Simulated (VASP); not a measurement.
Input of a VASP 6.6.1 run:

Contents of INCAR:

```
SYSTEM = Re
  PREC = Accurate
  ENCUT = 520
  EDIFF = 1E-8
  ISMEAR = -1
  SIGMA = 0.05
  LREAL = .FALSE.
  LASPH = .TRUE.
  NELM = 100
  ALGO = Normal
  ISIF = 2
  LWAVE = .FALSE.
  LCHARG = .FALSE.
  GGA = PS
  LEFG = .TRUE.
  NBANDS = 14
```

The input KPOINTS:

```
regular mesh
0
G
  18 18 10
  0 0 0
```

POSCAR

```
Re
1.0
    2.6029010724     -0.0260290107     -0.0260290107
   -1.3239923207      2.2671929576     -0.0095272792
   -0.0416200000     -0.0416200000      4.1620000000
Re
2
Direct
    0.3333333333      0.6666666667      0.2500000000
    0.6666666667      0.3333333333      0.7500000000
```

Potentials or basis: VASP PAW PBE potentials, release 64 (Re).

Command:

```sh
$ cat potpaw_PBE.64/Re/POTCAR > POTCAR
$ mpirun -np 1 vasp_std > vasp.out
```

Q: What does it give for the pressure?

A: 104.2 GPa.

Q: What does it give for the band gap on the k mesh?

A: Zero (bands 7 and 8 overlap by 4.47 eV).

Forces in eV/Å, atoms in the order of the input:
```
Re   0.192 -0.003  0.019
Re  -0.192  0.003 -0.019
```

Caveat: the cell differs from its parent crystal (equal xy, yz and zx shear strains of -2 %); the stress differs along the axes, from 101 to 110 GPa; without QUAD_EFG the Cq values of the log hold for a quadrupole moment of 1 mb, not for the nuclei; the PAW data sets were made with another functional, which shifts forces and pressure a little; spin-orbit coupling is left out, which moves the levels of the heavy elements.

Cost: the VASP run behind this (2 atoms in its input) needed 7.6 min on one MPI rank of Intel Xeon Platinum 8259CL (Skylake/Cascade Lake). The host was shared with other jobs.
